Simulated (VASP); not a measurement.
A run of VASP 6.6.1:

The input INCAR:

```
ALGO = Normal
EDIFF = 1E-7
EDIFFG = -0.04
ENCUT = 600
GGA = PE
GGA_COMPAT = False
IBRION = 2
ISIF = 3
ISMEAR = 0
LASPH = True
LCHARG = False
LREAL = False
LWAVE = False
NELM = 120
NELMIN = 4
NSW = 90
PREC = Accurate
SIGMA = 0.1
```

The input KPOINTS:

```
k-points
0
Gamma
  4 4 4
```

The input POSCAR:

```
Ba2Be
1.0
    0.0000000000      3.5986948000      3.5986948000
    3.5986948000      0.0000000000      3.5986948000
    3.5986948000      3.5986948000      0.0000000000
Ba Be
2 1
Direct
    0.2500000000      0.2500000000      0.2500000000
    0.7500000000      0.7500000000      0.7500000000
    0.5000000000      0.5000000000      0.5000000000
```

Potentials or basis: VASP PAW PBE potentials, release 64 (Ba_sv, Be).

Command:

```console
$ cat potpaw_PBE.64/Ba_sv/POTCAR potpaw_PBE.64/Be/POTCAR > POTCAR
$ mpirun -np 1 vasp_std > vasp.out
```

Hardware: 1 thread of Intel Xeon 8481C (shared host).

Task: Estimate the wall time of this run.

Result: Wall time 81 s on 1 thread of Intel Xeon 8481C, on a shared host, peak memory 0.27 GiB. Counts: scf iterations 46, k points 8, ion steps 4.
